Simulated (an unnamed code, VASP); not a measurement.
K2Li2C: VASP beside the unnamed code

The input INCAR:

```
SYSTEM = K2Li2C
  PREC = Accurate
  ENCUT = 520
  EDIFF = 1E-7
  ISMEAR = 0
  SIGMA = 0.1
  LREAL = .False.
  LASPH = .True.
  NELM = 150
  ALGO = Normal
  ISIF = 2
  LWAVE = .False.
  LCHARG = .False.
  ISPIN = 2
  MAGMOM = 0 0 0 0 1
  LORBIT = 11
  GGA = PE
  NBANDS = 26
```

KPOINTS

```
regular mesh
0
Gamma
  4 4 2
  0 0 0
```

Contents of POSCAR:

```
K2Li2C
1.0
    4.1505652300      0.0000000000      0.0000000000
    0.0000000000      4.1505652300      0.0000000000
    0.0000000000      0.0000000000      7.5210343100
K Li C
2 2 1
Direct
    0.0000000000      0.0000000000      0.2278172100
    0.0000000000      0.0000000000      0.7721827900
    0.0000000000      0.5000000000      0.5000000000
    0.5000000000      0.0000000000      0.5000000000
    0.0000000000      0.0000000000      0.5000000000
```

Input for the unnamed code:

```yaml
crystal:
  lattice:
    - [4.15056523, 0.0, 0.0]
    - [0.0, 4.15056523, 0.0]
    - [0.0, 0.0, 7.52103431]
  atoms:
    - { symbol: K, position: [0.0, 0.0, 0.22781721] }
    - { symbol: K, position: [0.0, 0.0, 0.77218279] }
    - { symbol: Li, position: [0.0, 0.5, 0.5] }
    - { symbol: Li, position: [0.5, 0.0, 0.5] }
    - { symbol: C, position: [0.0, 0.0, 0.5], spin: 1.0 }
basis:
  ecutwfc: 420
kpoints:
  mp_grid: { grid: [4, 4, 2] }
hamiltonian:
  xc: pbe
scf:
  occupations: { method: gaussian, width: 0.1 }
  lower_state_search: "off"
output:
  forces: true
  stress: true
  eigenvalues: true
  populations: true
magnetization:
  spin_polarized: true
```

Alike in both runs: task single point; functional PBE; k mesh 4 × 4 × 2; occupations gaussian, width 0.1 eV; collinear spin.

|  | VASP | unnamed code |
| --- | --- | --- |
| version | VASP 6.6.1 | unnamed code |
| potentials or method | VASP PAW PBE potentials, release 64 (K_sv, Li_sv, C) | scalar-relativistic, plane waves, PAW |
| plane-wave cutoff (eV) | 520 | 420 |
| valence electrons in the cell | 28 | 28 |

The unnamed code gave:

```
gap on the k mesh at the Fermi level (eV) : none
rms of the force components (eV/Å)        : 1.644
net moment per atom (μB)                  : 0.00
```

Question: What did VASP give for the same quantities?

Answer: gap on the k mesh at the Fermi level (eV): none; rms of the force components (eV/Å): 1.690; net moment per atom (μB): 0.00.

Atom by atom the forces differ by 0.046 eV/Å (rms over components). A gap of «none» marks a metal or a gap that the smearing closes. The unnamed code's warnings: seeded moment not kept.

The k mesh is coarse, so the values compare programs but aren't converged. Noted on VASP's run: the cutoff is under 1.25 times that of the potentials, so the pressure is a little rough.

Run times:

- unnamed code: 36 s of wall time on 1 thread of an Arm Neoverse V2, started by `dft run input.yaml --threads 1 --pin off --max-ram 2560MiB --backend cpu --events-out ev --progress --plain --runs-dir out`.

Each time is that of a single run on a shared host, so it is rough. A run may also have computed things that aren't shown. The unnamed code was a development build. These times show the scale of the cost.
